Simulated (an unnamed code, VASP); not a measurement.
**One calculation of Au, two programs**

Contents of INCAR:

```
SYSTEM = Au
  PREC = Accurate
  ENCUT = 520
  EDIFF = 1E-7
  ISMEAR = 0
  SIGMA = 0.15
  LREAL = .False.
  LASPH = .True.
  NELM = 80
  ALGO = Fast
  ISIF = 2
  LWAVE = .False.
  LCHARG = .False.
  GGA = PS
  NBANDS = 18
```

File KPOINTS:

```
regular mesh
0
Gamma
  20 20 10
  0 0 0
```

The input POSCAR:

```
Au
1.0
    1.4113099650     -2.5559330250      0.0000000000
    1.4113099650      2.5559330250      0.0000000000
    0.0000000000      0.0000000000      4.8931696100
Au
2
Direct
    0.6415293444      0.2521864206      0.2500000000
    0.3346720300      0.6653279700      0.7500000000
```

Input for the unnamed code:

```yaml
crystal:
  lattice:
    - [1.411309965, -2.555933025, 0.0]
    - [1.411309965, 2.555933025, 0.0]
    - [0.0, 0.0, 4.89316961]
  atoms:
    - { symbol: Au, position: [0.6415293444, 0.2521864206, 0.25] }
    - { symbol: Au, position: [0.33467203, 0.66532797, 0.75] }
basis:
  ecutwfc: 420
kpoints:
  mp_grid: { grid: [20, 20, 10] }
hamiltonian:
  xc: pbesol
scf:
  occupations: { method: gaussian, width: 0.15 }
output:
  forces: true
  stress: true
  eigenvalues: true
```

Alike in both runs: task single point; functional PBEsol; k mesh 20 × 20 × 10; occupations gaussian, width 0.15 eV; no spin polarisation.

|  | VASP | unnamed code |
| --- | --- | --- |
| version | VASP 6.6.1 | unnamed code |
| potentials or method | VASP PAW PBE potentials, release 64 (Au) | scalar-relativistic, plane waves, PAW |
| plane-wave cutoff (eV) | 520 | 420 |
| valence electrons in the cell | 22 | 38 |

|  | VASP | unnamed code | unnamed code less VASP |
| --- | --- | --- | --- |
| gap on the k mesh at the Fermi level (eV) | none | none | - |
| pressure (GPa) | -4.9 | -4.7 | +0.24 |
| traceless stress, the component that is largest in VASP (GPa) | -1.37 | -1.39 | -0.020 |
| rms of the force components (eV/Å) | 0.074 | 0.074 | 0.0000 |

VASP's potentials were made for PBE, not for PBEsol. Atom by atom the forces differ by 0.000 eV/Å (rms over components). A gap of «none» marks a metal or a gap that the smearing closes. With one functional, cell and mesh, what is left measures potentials, basis and numerics. VASP's potentials hold 22 valence electrons a cell and the unnamed code's 38, so a difference there can come from the potentials and not from the codes.

Neither program's run includes spin-orbit coupling.

How long it took:

|  | unnamed code | VASP |
| --- | --- | --- |
| wall time | 24 s | not given |
| run on | 1 thread | 1 core |
| processor | virtual AMD Turin (Zen 5) | Intel Xeon 6975P-C (Granite Rapids) |
| launch command | `dft run input.yaml --threads 1 --pin off --max-ram 2560MiB --backend cpu --events-out ev --progress --plain --runs-dir out` | `mpirun -np 1 vasp_std > vasp.out` |

Each run was timed once on a shared host, so it is rough. A run may also have computed things that aren't shown. The unnamed code was a development build. These times show the scale of the cost.
